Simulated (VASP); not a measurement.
# Ti4Se (Pm-3m) in VASP: relaxation of cell and atoms with PBE

Aim: the relaxation of cell and atoms of Ti4Se with PBE.

All numbers are computed with VASP 6.6.1; they aren't measurements. Logs are shortened: lines on timing, memory, paths and dates and some standing lists are left out, and cuts for length are marked.

### Step 1. The cell of the first run

Symmetry: Pm-3m, No. 221, cubic system. Conventional cell: a = 4.654 Å, b = 4.654 Å, c = 4.654 Å, α = 90.00°, β = 90.00°, γ = 90.00°. Ti (site symmetry 4/mmm) has 2 Se at 2.33 Å within 3.1 Å. Ti (site symmetry m-3m) has 12 Ti at 3.29 Å and 8 Se at 4.03 Å within 4.3 Å. Within 3.1 Å of Se (site symmetry m-3m) lie 6 Ti at 2.33 Å.

The cell was generated, and may not be a known phase.

### Step 2. Relaxation of cell and atoms, PBE, collinear spin

The input, INCAR:

```
SYSTEM = Ti4Se
PREC     = Accurate       ! precision mode
ENCUT    = 600            ! plane-wave cutoff, eV
EDIFF    = 1E-7           ! SCF threshold, eV
ISMEAR   = 0              ! smearing method
SIGMA    = 0.1            ! smearing width, eV
LREAL    = .FALSE.        ! projectors in reciprocal space
LASPH    = .TRUE.         ! aspherical terms in the spheres
NELM     = 150            ! most SCF steps
ALGO     = Normal         ! electronic algorithm
ISIF     = 3              ! what is computed and relaxed
LWAVE    = .FALSE.        ! write WAVECAR
LCHARG   = .FALSE.        ! write CHGCAR
ISPIN    = 2              ! spin polarisation
MAGMOM   = 0 0 0 0.39 0   ! initial moments
LORBIT   = 11             ! projections on sites
LMAXMIX  = 4              ! l up to which the mixer works
GGA      = PE             ! functional
IBRION   = 2              ! ionic algorithm
NSW      = 100            ! ionic steps
EDIFFG   = -0.01          ! ionic threshold
KPAR     = 4
```

The input, KPOINTS:

```
Automatic mesh
0
G
  8 8 8
  0 0 0
```

The input, POSCAR:

```
Ti4Se
1.0
    4.6540355121      0.0000000000      0.0000000000
    0.0000000000      4.6540355121      0.0000000000
    0.0000000000      0.0000000000      4.6540355121
Ti Se
4 1
Direct
    0.5000000000      0.0000000000      0.0000000000
    0.0000000000      0.5000000000      0.0000000000
    0.0000000000      0.0000000000      0.5000000000
    0.5000000000      0.5000000000      0.5000000000
    0.0000000000      0.0000000000      0.0000000000
```

Potentials or basis: VASP PAW PBE potentials, release 64 (Ti_sv, Se).

On the command line:

```console
$ cat potpaw_PBE.64/Ti_sv/POTCAR potpaw_PBE.64/Se/POTCAR > POTCAR
$ mpirun -np 4 vasp_std > vasp.out
```

OUTCAR:

```text
SYSTEM = Ti4Se
   PREC = Accurate
   ENCUT = 600
   EDIFF = 1E-7
   ISMEAR = 0
   LREAL = .FALSE.
   LASPH = .TRUE.
   NELM = 150
   ISIF = 3
   ISPIN = 2
   LORBIT = 11
   GGA = PE
   IBRION = 2
   NSW = 100
   EDIFFG = -0.01

 ion  position               nearest neighbor table
   1  0.500  0.000  0.000-   5 2.33   5 2.33
   2  0.000  0.500  0.000-   5 2.33   5 2.33
   3  0.000  0.000  0.500-   5 2.33   5 2.33
   4  0.500  0.500  0.500-
   5  0.000  0.000  0.000-   1 2.33   2 2.33   3 2.33   3 2.33   2 2.33   1 2.33

  LATTYP: Found a simple cubic cell.
 ALAT       =     4.6540355121

  Lattice vectors:

 A1 = (   4.6540355121,   0.0000000000,   0.0000000000)
 A2 = (   0.0000000000,   4.6540355121,   0.0000000000)
 A3 = (   0.0000000000,   0.0000000000,   4.6540355121)

Analysis of symmetry for initial positions (statically):
=====================================================================
 Subroutine PRICEL returns:
 Original cell was already a primitive cell.

 Routine SETGRP: Setting up the symmetry group for a
 simple cubic supercell.

 Subroutine GETGRP returns: Found 48 space group operations
 (whereof 48 operations were pure point group operations)
 out of a pool of 48 trial point group operations.

The static configuration has the point symmetry O_h .

Analysis of symmetry for dynamics (positions and initial velocities):
=====================================================================
 Subroutine PRICEL returns:
 Original cell was already a primitive cell.

 Routine SETGRP: Setting up the symmetry group for a
 simple cubic supercell.

 Subroutine GETGRP returns: Found 48 space group operations
 (whereof 48 operations were pure point group operations)
 out of a pool of 48 trial point group operations.

The dynamic configuration has the point symmetry O_h .

Analysis of structural, dynamic, and magnetic symmetry:
=====================================================================
 Subroutine PRICEL returns:
 Original cell was already a primitive cell.

 Routine SETGRP: Setting up the symmetry group for a
 simple cubic supercell.

 Subroutine GETGRP returns: Found 48 space group operations
 (whereof 48 operations were pure point group operations)
 out of a pool of 48 trial point group operations.

The overall configuration has the point symmetry O_h .

 Subroutine INISYM returns: Found 48 space group operations
 (whereof 48 operations are pure point group operations),
 and found     1 'primitive' translations

----------------------------------------------------------------------------------------

                                     Primitive cell

  volume of cell :     100.8066

  direct lattice vectors                    reciprocal lattice vectors
     4.654035512  0.000000000  0.000000000     0.214867290  0.000000000  0.000000000
     0.000000000  4.654035512  0.000000000     0.000000000  0.214867290  0.000000000
     0.000000000  0.000000000  4.654035512     0.000000000  0.000000000  0.214867290

  length of vectors
     4.654035512  4.654035512  4.654035512     0.214867290  0.214867290  0.214867290

  position of ions in fractional coordinates (direct lattice)
     0.500000000  0.000000000  0.000000000
     0.000000000  0.500000000  0.000000000
     0.000000000  0.000000000  0.500000000
     0.500000000  0.500000000  0.500000000
     0.000000000  0.000000000  0.000000000

  ion indices of the primitive-cell ions
   primitive index   ion index
                 1           1
                 2           2
                 3           3
                 4           4
                 5           5

----------------------------------------------------------------------------------------

 KPOINTS: Automatic mesh

Automatic generation of k-mesh.
 Grid dimensions read from file:
 generate k-points for:    8    8    8

 Generating k-lattice:

  Cartesian coordinates                     Fractional coordinates (reciprocal lattice)
     0.026858411  0.000000000  0.000000000     0.125000000  0.000000000  0.000000000
     0.000000000  0.026858411  0.000000000     0.000000000  0.125000000  0.000000000
     0.000000000  0.000000000  0.026858411     0.000000000  0.000000000  0.125000000

  Length of vectors
     0.026858411  0.026858411  0.026858411

  Shift w.r.t. Gamma in fractional coordinates (k-lattice)
     0.000000000  0.000000000  0.000000000

 Subroutine IBZKPT returns following result:
 ===========================================

 Found     35 irreducible k-points:

 Following reciprocal coordinates:
            Coordinates               Weight
  0.000000  0.000000  0.000000      1.000000
  0.125000  0.000000  0.000000      6.000000
  0.250000  0.000000  0.000000      6.000000
  0.375000  0.000000  0.000000      6.000000
  0.500000  0.000000  0.000000      3.000000
  0.125000  0.125000  0.000000     12.000000
[... 16 lines left out ...]
  0.375000  0.375000  0.125000     24.000000
  0.500000  0.375000  0.125000     24.000000
 [... further k-points ...]
   k-points           NKPTS =     35   k-points in BZ     NKDIM =     35   number of bands    NBANDS=     32
   number of dos      NEDOS =    301   number of ions     NIONS =      5
   total plane-waves  NPLWV =  64000
   dimension x,y,z NGX =    40 NGY =   40 NGZ =   40
   dimension x,y,z NGXF=    80 NGYF=   80 NGZF=   80
   ions per type =               4   1
   NGX,Y,Z   is equivalent  to a cutoff of  14.29, 14.29, 14.29 a.u.
   NGXF,Y,Z  is equivalent  to a cutoff of  28.58, 28.58, 28.58 a.u.
 SYSTEM =  Ti4Se
   PREC   = accura    normal or accurate (medium, high low for compatibility)
   ISTART =      0    job   : 0-new  1-cont  2-samecut
   ICHARG =      2    charge: 1-file 2-atom 10-const
   ISPIN  =      2    spin polarized calculation?
   LNONCOLLINEAR =      F non collinear calculations
   LSORBIT =      F    spin-orbit coupling
   LASPH  =      T    aspherical Exc in radial PAW
   ENCUT  =  600.0 eV  44.10 Ry    6.64 a.u.   9.30  9.30  9.30*2*pi/ulx,y,z
   NELM   =    150;   NELMIN=  2; NELMDL= -5     # of ELM steps
   EDIFF  = 0.1E-06   stopping-criterion for ELM
   LREAL  =      F    real-space projection
   EDIFFG = -.1E-01   stopping-criterion for IOM
   NSW    =    100    number of steps for IOM
   IBRION =      2    ionic relax: 0-MD 1-quasi-New 2-CG
   NFREE  =      1    steps in history (QN), initial steepest desc. (CG)
   ISIF   =      3    stress and relaxation
   ISYM   =      2    0-nonsym 1-usesym 2-fastsym
   POTIM  = 0.5000    time-step for ionic-motion
   TEBEG  =    0.0;   TEEND  =   0.0 temperature during run
   PSTRESS=    0.0 pullay stress
   NELECT =      54.0000    total number of electrons
   NUPDOWN=      -1.0000    fix difference up-down
   EMIN   =  10.00;   EMAX   =-10.00  energy-range for DOS
   EFERMI =   0.00;   METHOD = LEGACY
   ISMEAR =     0;   SIGMA  =   0.10  broadening in eV -4-tet -1-fermi 0-gaus
   EFERMI_NEDOS =   21; number of points for ismear=-14 and -15
   IALGO  =     38    algorithm
   IMIX   =      4    mixing-type and parameters
     AMIX     =   0.40;   BMIX     =  1.00
     AMIX_MAG =   1.60;   BMIX_MAG =  1.00
  volume/ion in A,a.u.               =      20.16       136.06
  Fermi-wavevector in a.u.,A,eV,Ry     =   1.329565  2.512514 24.051622  1.767744
  Thomas-Fermi vector in A             =   2.458718
   LORBIT       =     11    0 simple, 1 ext, 2 COOP (PROOUT), +10 PAW based schemes
   GGA     = PE    functional components
   LHFCALC =     F    Hartree Fock is set to
   AEXX    =    0.0000 exact exchange contribution
   IVDW    =     0    specifies the selected vdW correction
   LEPSILON=     F    determine dielectric tensor
   LRPA    =     F    only Hartree local field effects (RPA)
 conjugate gradient relaxation of ions
 spin polarized calculation
 Gauss-broadening in eV      SIGMA  =   0.10
  energy-cutoff  :      600.00
  volume of cell :      100.81
 maximum number of plane-waves:      3407
 NGX is ok and might be reduce to    40

--------------------------------------- Ionic step        1  -------------------------------------------

 number of electron      53.9999991 magnetization       0.0002480

 Free energy of the ion-electron system (eV)
  ---------------------------------------------------
  ext. energy  EPLUGINS =         0.00000000
  ---------------------------------------------------
  free energy    TOTEN  =       -34.38983198 eV

  energy without entropy =      -34.36630150  energy(sigma->0) =      -34.37806674

------------------------ aborting loop because EDIFF is reached ----------------------------------------

  FORCE on cell =-STRESS in cart. coord.  units (eV):
  Direction    XX          YY          ZZ          XY          YZ          ZX
  --------------------------------------------------------------------------------------
  -------------------------------------------------------------------------------------
  Total       -0.0971472     -0.0971472     -0.0971472     -0.0000000      0.0000000     -0.0000000
  in kB       -1.5440156     -1.5440156     -1.5440156     -0.0000000      0.0000000     -0.0000000
  external PRESSURE =      -1.5440156 kB  Pullay stress =       0.0000000 kB
[... 63 lines left out ...]
  energy  without entropy=      -34.3664243307  energy(sigma->0) =      -34.37813718

--------------------------------------- Ionic step        3  -------------------------------------------

 number of electron      53.9999992 magnetization       0.0000143

 Free energy of the ion-electron system (eV)
  ---------------------------------------------------
  ext. energy  EPLUGINS =         0.00000000
  ---------------------------------------------------
  free energy    TOTEN  =       -34.38990567 eV

  energy without entropy =      -34.36643208  energy(sigma->0) =      -34.37816888

 E-fermi :   6.6384     XC(G=0): -10.6466

 val. band max:        6.6360469538   @ k =   0.5000   0.2500   0.0000
 cond. band min:       6.6633277540   @ k =   0.5000   0.3750   0.1250
 fundamental gap:      0.0272808002
 Fermi energy:         6.6383858709

 spin component 1

 k-point     1 :       0.0000    0.0000    0.0000
  band No.  band energies     occupation
      1     -50.7599      1.00000
      2     -50.4238      1.00000
      3     -50.3925      1.00000
      4     -50.3925      1.00000
      5     -26.9748      1.00000
      6     -26.9748      1.00000
[... 829 lines left out ...]
     31       7.6357      0.00000
     32       7.6531      0.00000

 [... further k-points ...]

 spin component 2

 k-point     1 :       0.0000    0.0000    0.0000
  band No.  band energies     occupation
      1     -50.7599      1.00000
      2     -50.4238      1.00000
      3     -50.3925      1.00000
      4     -50.3925      1.00000
      5     -26.9748      1.00000
      6     -26.9748      1.00000
[... 863 lines left out ...]
  FREE ENERGIE OF THE ION-ELECTRON SYSTEM (eV)
  ---------------------------------------------------
  free  energy   TOTEN  =       -34.3899056733 eV

  energy  without entropy=      -34.3664320817  energy(sigma->0) =      -34.37816888

 reached required accuracy - stopping structural energy minimisation

 total charge

# of ion       s       p       d       tot
------------------------------------------
    1        2.171   6.127   1.936  10.235
    2        2.171   6.127   1.936  10.235
    3        2.171   6.127   1.936  10.235
    4        2.179   6.066   1.696   9.941
    5        1.451   2.630   0.187   4.268
--------------------------------------------------
tot         10.143  27.077   7.692  44.912

 magnetization (x)

# of ion       s       p       d       tot
------------------------------------------
    1       -0.000   0.000  -0.000  -0.000
    2       -0.000   0.000  -0.000  -0.000
    3       -0.000   0.000  -0.000  -0.000
    4        0.000   0.000   0.000   0.000
    5        0.000   0.000  -0.000  -0.000
--------------------------------------------------
tot          0.000   0.000   0.000   0.000
```

Wall time 8.1 min (4 MPI ranks of Oxide Virtual Turin-like, shared host); peak memory 0.4 GiB.

What came out:

* Free energy: -34.3899 eV
* Relaxed volume: 20.13 Å³/atom
* Relaxed cell: a = 4.652 Å, b = 4.652 Å, c = 4.652 Å, α = 90.00°, β = 90.00°, γ = 90.00°
* Space group after relaxing (to 0.1 Å): Pm-3m (No. 221)
* Energy gained by relaxing: 0.0 meV/atom
* Ionic steps: 3
* Pressure after relaxing: 0.0 GPa
* Band gap on the k mesh: zero (filled and empty bands overlap)
* Net moment: 0.00 μB per cell
* Valence electrons inside the program's atomic spheres: Ti 10.23, 9.94 (each value once); Se 4.27

Final structure:
```yaml
crystal:
  lattice:
    - [4.65168, 0.00000, 0.00000]
    - [0.00000, 4.65168, 0.00000]
    - [0.00000, 0.00000, 4.65168]
  atoms:
    - { symbol: Ti, position: [0.50000, 0.00000, 0.00000] }
    - { symbol: Ti, position: [0.00000, 0.50000, 0.00000] }
    - { symbol: Ti, position: [0.00000, 0.00000, 0.50000] }
    - { symbol: Ti, position: [0.50000, 0.50000, 0.50000] }
    - { symbol: Se, position: [0.00000, 0.00000, 0.00000] }
```

Levels at points of the mesh, in eV from the Fermi level:
Spin up:
| k point | band 23 | band 24 | band 25 | band 26 | band 27 | band 28 | band 29 | band 30 | band 31 | band 32 |
| --- | --- | --- | --- | --- | --- | --- | --- | --- | --- | --- |
| (0.00, 0.00, 0.00) | -1.62 | -1.62 | -1.55 | -1.55 | 0.39 | 0.39 | 0.39 | 0.66 | 0.66 | 1.96 |
| (0.50, 0.00, 0.00) | -1.16 | -0.84 | -0.82 | -0.82 | -0.24 | 0.72 | 0.73 | 0.73 | 0.74 | 1.06 |
| (0.50, 0.50, 0.00) | -1.01 | -0.73 | -0.73 | -0.60 | -0.17 | 0.14 | 0.44 | 0.44 | 1.10 | 1.22 |
| (0.50, 0.50, 0.50) | -0.77 | -0.77 | -0.21 | -0.21 | -0.21 | 0.45 | 0.45 | 0.45 | 0.59 | 0.59 |
Spin down:
| k point | band 25 | band 26 | band 27 | band 28 | band 29 | band 30 |
| --- | --- | --- | --- | --- | --- | --- |
| (0.00, 0.00, 0.00) | -1.55 | -1.55 | 0.39 | 0.39 | 0.39 | 0.66 |
| (0.50, 0.00, 0.00) | -0.82 | -0.82 | -0.24 | 0.72 | 0.73 | 0.73 |
| (0.50, 0.50, 0.00) | -0.73 | -0.60 | -0.17 | 0.14 | 0.44 | 0.44 |
| (0.50, 0.50, 0.50) | -0.21 | -0.21 | -0.21 | 0.45 | 0.45 | 0.45 |

The gap in the log of VASP goes by the Fermi energy; the results here count the filled bands.